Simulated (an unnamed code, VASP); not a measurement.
MgS5 in VASP and in the unnamed code

The input INCAR:

```
SYSTEM = MgS5
PREC = Accurate ; ENCUT = 600
EDIFF = 1E-6 ; ISMEAR = 0
SIGMA = 0.1 ; LREAL = .FALSE.
LASPH = .TRUE. ; NELM = 80
ALGO = Normal ; ISIF = 3
LWAVE = .FALSE. ; LCHARG = .FALSE.
GGA = PE ; IBRION = 2
NSW = 90 ; EDIFFG = -0.04
```

File KPOINTS:

```
Automatic mesh
0
G
  6 6 4
  0 0 0
```

The input POSCAR:

```
MgS5
1.0
    4.9190305300      0.0000000000      0.0000000000
   -2.4595152600      4.2600054000      0.0000000000
    0.0000000000      0.0000000000      6.6773417900
Mg S
1 5
Direct
    0.0000000000      0.0000000000      0.5000000000
    0.6666666700      0.3333333300      0.7959949400
    0.0000000000      0.0000000000      0.0000000000
    0.6666666700      0.3333333300      0.2040050600
    0.3333333300      0.6666666700      0.2040050600
    0.3333333300      0.6666666700      0.7959949400
```

Input for the unnamed code:

```yaml
crystal:
  lattice:
    - [4.91903053, 0.0, 0.0]
    - [-2.45951526, 4.2600054, 0.0]
    - [0.0, 0.0, 6.67734179]
  atoms:
    - { symbol: Mg, position: [0.0, 0.0, 0.5] }
    - { symbol: S, position: [0.66666667, 0.33333333, 0.79599494] }
    - { symbol: S, position: [0.0, 0.0, 0.0] }
    - { symbol: S, position: [0.66666667, 0.33333333, 0.20400506] }
    - { symbol: S, position: [0.33333333, 0.66666667, 0.20400506] }
    - { symbol: S, position: [0.33333333, 0.66666667, 0.79599494] }
basis:
  ecutwfc: 420
kpoints:
  mp_grid: { grid: [6, 6, 4] }
hamiltonian:
  xc: pbe
scf:
  occupations: { method: gaussian, width: 0.1 }
  lower_state_search: "off"
output:
  forces: true
  stress: true
  eigenvalues: true
relax:
  adjacent_minimum: "off"
  f_tol: 0.04
  max_steps: 70
  cell: { stress_tol: 0.4 }
```

Change from the starting cell: species swapped into the BaSn5 type (P6/mmm, No. 191).

Alike in both runs: task relaxation of cell and atoms; functional PBE; k mesh 6 × 6 × 4; occupations gaussian, width 0.1 eV; no spin polarisation.

|  | VASP | unnamed code |
| --- | --- | --- |
| version | VASP 6.6.1 | unnamed code |
| potentials or method | VASP PAW PBE potentials, release 64 (Mg, S) | scalar-relativistic, plane waves, PAW |
| plane-wave cutoff (eV) | 600 | 420 |
| valence electrons in the cell | 32 | 40 |

|  | VASP | unnamed code | unnamed code less VASP |
| --- | --- | --- | --- |
| gap on the k mesh at the Fermi level, each at its own relaxed structure (eV) | none | none | - |
| relaxed volume (Å³/atom) | 17.65 | 17.52 | -0.131 |
| relaxed length of the cell vector where the two differ most in proportion (Å) | 6.583 | 6.371 | -0.2122 |

A gap of «none» marks a metal or a gap that the smearing closes. VASP's potentials hold 32 valence electrons a cell and the unnamed code's 40, so a difference there can come from the potentials and not from the codes.

Noted on VASP's run: the volume moved by over 15 %.

Time and hardware:

|  | VASP | unnamed code |
| --- | --- | --- |
| wall time | not given | 29 s |
| run on | 1 core | 1 thread |
| processor | Intel Xeon 8259CL | Arm Neoverse V1 |
| launch command | `mpirun -np 1 vasp_std > vasp.out` | `dft run input.yaml --threads 1 --pin off --max-ram 2560MiB --backend cpu --events-out ev --progress --plain --runs-dir out` |

Each run was timed once on a host shared with other jobs, which can slow it. The unnamed code's time covers its whole relaxation, of 6 steps. The unnamed code was a development build. These times show the scale of the cost.
